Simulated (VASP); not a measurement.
Here is a VASP 6.6.1 calculation.

File INCAR:

```
SYSTEM = MnO
PREC     = Accurate       ! precision mode
ENCUT    = 520            ! plane-wave cutoff, eV
EDIFF    = 1E-8           ! SCF threshold, eV
ISMEAR   = -1             ! smearing method
SIGMA    = 0.05           ! smearing width, eV
LREAL    = .False.        ! projectors in reciprocal space
LASPH    = .True.         ! aspherical terms in the spheres
NELM     = 150            ! most SCF steps
ALGO     = Normal         ! electronic algorithm
ISIF     = 2              ! what is computed and relaxed
LWAVE    = .False.        ! write WAVECAR
LCHARG   = .False.        ! write CHGCAR
ISPIN    = 2              ! spin polarisation
MAGMOM   = 4 0            ! initial moments
LORBIT   = 11             ! projections on sites
LMAXMIX  = 4              ! l up to which the mixer works
GGA      = PE             ! functional
LEFG     = .True.       
NBANDS   = 20             ! bands
```

File KPOINTS:

```
regular mesh
0
Gamma
  13 13 13
  0 0 0
```

The input POSCAR:

```
MnO
1.0
    0.0000000000      2.2197066550      2.2197066550
    2.2197066550      0.0000000000      2.2197066550
    2.2197066550      2.2197066550      0.0000000000
Mn O
1 1
Direct
    0.0000000000      0.0000000000      0.0000000000
    0.5067576497      0.5067576497      0.4932423503
```

Potentials or basis: VASP PAW PBE potentials, release 64 (Mn_pv, O).

Command:

```bash
$ cat potpaw_PBE.64/Mn_pv/POTCAR potpaw_PBE.64/O/POTCAR > POTCAR
$ mpirun -np 1 vasp_std > vasp.out
```

Task: Predict the pressure.

Result: 0.3 GPa.

Task: Estimate the site moments.

Result: Mn +4.31; O +0.20 μB.

Task: Predict the largest force.

Result: 0.117 eV/Å.

Task: Predict the net moment.

Result: 4.75 μB per cell.

Electric field gradients, principal values (V/Å²):
```tsv
atom	least	middle	greatest (by size)
1 Mn	0.148	0.155	-0.303
2 O	0.030	0.034	-0.064
```

Caveat: the cell differs from its parent crystal (atom 2 (O) moved by [0.0, 0.0, 0.03] A); without QUAD_EFG the Cq values of the log hold for a quadrupole moment of 1 mb, not for the nuclei; a cell with one magnetic atom can't hold antiferromagnetic order, which such compounds often take.

Time and hardware: the VASP run behind this (2 atoms in its input) needed 75 s of wall time on one MPI rank of Intel Xeon Platinum 8488C (Sapphire Rapids). The host was shared with other jobs, which can slow a run.
